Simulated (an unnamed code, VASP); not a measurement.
Two plane-wave programs on Cd

INCAR

```
SYSTEM = Cd
ALGO     = Normal         ! electronic algorithm
EDIFF    = 1E-6           ! SCF threshold, eV
ENCUT    = 520            ! plane-wave cutoff, eV
GGA      = CA             ! functional
ISIF     = 2              ! what is computed and relaxed
ISMEAR   = -1             ! smearing method
LASPH    = .TRUE.         ! aspherical terms in the spheres
LCHARG   = .FALSE.        ! write CHGCAR
LREAL    = .FALSE.        ! projectors in reciprocal space
LWAVE    = .FALSE.        ! write WAVECAR
NBANDS   = 19             ! bands
NELM     = 60             ! most SCF steps
PREC     = Accurate       ! precision mode
SIGMA    = 0.2            ! smearing width, eV
```

KPOINTS

```
k-points
0
G
  13 13 6
  0 0 0
```

The input POSCAR:

```
Cd
1.0
    2.8818641727      0.0000000000      0.0000000000
   -1.4409320863      2.4957675838      0.0000000000
    0.0000000000      0.0000000000      5.6383707528
Cd
2
Direct
    0.3333333333      0.6666666667      0.2500000000
    0.6666666667      0.3333333333      0.7500000000
```

Input for the unnamed code:

```yaml
crystal:
  lattice:
    - [2.8818641727, 0.0, 0.0]
    - [-1.4409320863, 2.4957675838, 0.0]
    - [0.0, 0.0, 5.6383707528]
  atoms:
    - { symbol: Cd, position: [0.3333333333, 0.6666666667, 0.25] }
    - { symbol: Cd, position: [0.6666666667, 0.3333333333, 0.75] }
hamiltonian:
  xc: lda
  pseudopotentials:
    kind: paw
    paw:
      Cd: "pseudopotentials/Cd.paw"
basis:
  ecutwfc: 420
  fft_grid_basis: typed
kpoints:
  mp_grid: { grid: [13, 13, 6], shift: [0, 0, 0] }
magnetization:
  spin_polarized: false
scf:
  occupations: { method: fermi_dirac, width: 0.2 }
  lower_state_search: "off"
output:
  stress: true
  write_density: true
  write_potential: true
  elf: true
  volumetric_format: npy
```

Alike in both runs: task single point; functional LDA; k mesh 13 × 13 × 6; occupations fermi-dirac, width 0.2 eV; no spin polarisation.

```csv
,VASP,unnamed code
version,VASP 6.6.1,unnamed code
potentials or method,"VASP PAW LDA potentials, release 64 (Cd), cutoff 520 eV","plane waves (420 eV) with PAW, scalar-relativistic"
valence electrons in the cell,24,40
```

|  | VASP | unnamed code | unnamed code less VASP |
| --- | --- | --- | --- |
| pressure (GPa) | 0.9 | 0.2 | -0.70 |
| traceless stress, the component that is largest in VASP (GPa) | -1.91 | -1.53 | +0.376 |

LDA's correlation is that of Perdew and Zunger in VASP and of Perdew and Wang (1992) in the unnamed code. VASP's potentials hold 24 valence electrons a cell and the unnamed code's 40, so a difference there can come from the potentials and not from the codes.

Cost of the runs:

- unnamed code: 3.4 s of wall time on 2 threads of an Intel Xeon Platinum 8375C (Ice Lake), started by `dft run input.yaml --threads 2 --pin off --max-ram 5120MiB --backend cpu --events-out ev --progress --plain --runs-dir out`.

Each run was timed once on a host shared with other jobs, which can slow it. A time includes anything else that the run computed. The unnamed code was a development build.
